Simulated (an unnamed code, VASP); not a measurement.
CsSc: VASP beside the unnamed code

```
Cs Sc
1.0
     5.55523    0.00000    0.00000
     0.00000    3.64779    0.00000
     0.00000    0.00000   10.79237
Cs Sc
2 2
Cartesian
  4.1664 0.0000 7.4942
  1.3888 0.0000 3.2982
  4.1664 1.8239 0.3927
  1.3888 1.8239 10.3996
```

Alike in both runs: task relaxation of cell and atoms; functional PBE; k mesh 4 × 6 × 2; occupations gaussian, width 0.1 eV; no spin polarisation.

```csv
,VASP,unnamed code
version,VASP 6.6.1,unnamed code
potentials or method,"VASP PAW PBE potentials, release 64 (Cs_sv, Sc_sv)","scalar-relativistic, plane waves, PAW"
plane-wave cutoff (eV),600,420
valence electrons in the cell,40,40
```

VASP gave:

* gap on the k mesh at the Fermi level, each at its own relaxed structure (eV): none
* relaxed volume (Å³/atom): 55.90
* relaxed length of the cell vector where the two differ most in proportion (Å): 11.124

Task: Which values does the unnamed code return?

Result: gap on the k mesh at the Fermi level, each at its own relaxed structure (eV): none; relaxed volume (Å³/atom): 56.37; relaxed length of the cell vector where the two differ most in proportion (Å): 11.179.

A gap of «none» marks a metal or a gap that the smearing closes.

Neither program's run includes spin-orbit coupling.

Time and hardware:

- unnamed code: 34 s of wall time on 1 thread of an Arm Neoverse V1, started by `dft run input.yaml --threads 1 --pin off --max-ram 2560MiB --backend cpu --events-out ev --progress --plain --runs-dir out`.

Each run was timed once on a shared host, so it is rough. The unnamed code's time covers its whole relaxation, of 4 steps. The unnamed code was a development build.
